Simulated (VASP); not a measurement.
Here is a VASP 6.6.1 calculation.

INCAR

```
SYSTEM = Cu
ALGO = Normal
EDIFF = 1E-6
ENCUT = 600
GGA_COMPAT = .False.
ISIF = 2
ISMEAR = 0
LASPH = .True.
LCHARG = .False.
LREAL = .False.
LWAVE = .False.
NBANDS = 12
NELM = 120
PREC = Accurate
SIGMA = 0.1
```

Contents of KPOINTS:

```
k-points
0
Gamma
  20 20 20
  0 0 0
```

The input POSCAR:

```
Cu
1.0
    0.0000000000      1.7589678695      1.7589678695
    1.7589678695      0.0000000000      1.7589678695
    1.7589678695      1.7589678695      0.0000000000
Cu
1
Direct
    0.0000000000      0.0000000000      0.0000000000
```

Potentials or basis: VASP PAW LDA potentials, release 64 (Cu).

The run is started by

```console
$ cat potpaw_LDA.64/Cu/POTCAR > POTCAR
$ mpirun -np 1 vasp_std > vasp.out
```

(1) Estimate the pressure.

(2) Estimate the band gap on the k mesh.

Results:

(1) 1.0 GPa.

(2) zero (an odd number of electrons rules out a gap without spin polarisation).

The LDA single point behind this needed 40 s (wall time) on one MPI rank of Intel Xeon 8481C. The host was shared with other jobs, which can slow a run.
